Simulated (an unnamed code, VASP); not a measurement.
# Two plane-wave programs on AlO2

```
Al O
1.0
     9.44000    0.00000    0.00000
     0.00000    2.84000    0.00000
     0.00000    0.00000    4.42000
Al O
4 8
Direct
  0.14600 0.25000 0.95200
  0.85400 0.75000 0.04800
  0.35400 0.75000 0.45200
  0.64600 0.25000 0.54800
  0.80100 0.25000 0.28700
  0.19900 0.75000 0.71300
  0.69900 0.75000 0.78700
  0.30100 0.25000 0.21300
  0.94400 0.25000 0.80200
  0.05600 0.75000 0.19800
  0.55600 0.75000 0.30200
  0.44400 0.25000 0.69800
```

Alike in both runs: task single point; functional r2SCAN; k mesh 2 × 6 × 4; occupations gaussian, width 0.1 eV; no spin polarisation.

```csv
,VASP,unnamed code
version,VASP 6.6.1,unnamed code
potentials or method,"VASP PAW PBE potentials, release 64 (Al, O)","scalar-relativistic, plane waves, PAW"
plane-wave cutoff (eV),520,500
valence electrons in the cell,60,60
```

The unnamed code gave:

```
gap on the k mesh at the Fermi level (eV)                     : none
pressure (GPa)                                                : -7.8
traceless stress, the component that is largest in VASP (GPa) : -6.85
rms of the force components (eV/Å)                            : 0.617
```

Question: What did VASP give for the same quantities?

Answer: gap on the k mesh at the Fermi level (eV): none; pressure (GPa): -8.2; traceless stress, the component that is largest in VASP (GPa): -6.89; rms of the force components (eV/Å): 0.626.

VASP's potentials were made for PBE, not for r2SCAN. Atom by atom the forces differ by 0.009 eV/Å (rms over components). A gap of «none» marks a metal or a gap that the smearing closes. The functional is the same, so the differences come from potentials, cutoffs and numerics.

The k mesh is coarse, so the values compare programs but aren't converged.

Run times:

|  | VASP | unnamed code |
| --- | --- | --- |
| wall time | not given | 29 s |
| run on | 1 core | 1 thread |
| processor | AMD EPYC 7R43 (Zen 3) | Arm Neoverse V2 |
| launch command | `mpirun -np 1 vasp_std > vasp.out` | `dft run input.yaml --threads 1 --pin off --max-ram 2560MiB --backend cpu --events-out ev --progress --plain --runs-dir out` |

Each time is that of a single run on a host shared with other jobs, which can slow it. A time includes anything else that the run computed. The unnamed code was a development build.
